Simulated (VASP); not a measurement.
Runs of VASP 6.6.1 on TiO2. The structure is that of space group I4_1/amd (No. 141), or close to it. The cells are those of the table. 

| cell | gap on the mesh (eV) | pressure (GPa) | largest force (eV/Å) |
| --- | --- | --- | --- |
| a = 3.778, b = 3.778, c = 5.235 Å, angles 111.1, 111.1, 90.0°, 6 atoms | 2.70 | (a) | 1.70 |
| a = 3.778, b = 3.778, c = 5.550 Å, angles 109.9, 109.9, 90.0°, 6 atoms | 2.58 | -2.1 | 0.23 |
| a = 3.778, b = 3.778, c = 5.360 Å, angles 110.6, 110.6, 90.0°, 6 atoms | 2.65 | 9.4 | 0.71 |
| a = 3.778, b = 3.778, c = 5.298 Å, angles 110.9, 110.9, 90.0°, 6 atoms | 2.67 | (b) | 1.16 |

Alike in all rows: task single point; level r2SCAN; potentials or basis VASP PAW PBE potentials, release 64 (Ti_sv, O); no spin polarisation; k mesh 6 × 6 × 6; cutoff (eV) 520; smearing gaussian 0.05 eV.

**Question.** Estimate the missing entries.

**Answer.** (a) 19.8; (b) 14.3.

Caveats: the PAW data sets were made with another functional, which shifts forces and pressure a little; the stress differs along the axes, from 11 to 37 GPa (at least some runs); the stress differs along the axes, from 6 to 16 GPa (at least some runs); the stress differs along the axes, from 9 to 25 GPa (at least some runs).

A k mesh can miss the band edges.

Cost: 4 timed runs behind this (r2SCAN single point; inputs of 6 atoms) needed 11 to 15 min of wall time each, on one MPI rank of Intel Xeon 8259CL. Launch command: `mpirun -np 1 vasp_std > vasp.out`. The hosts were shared with other jobs, which can slow a run.
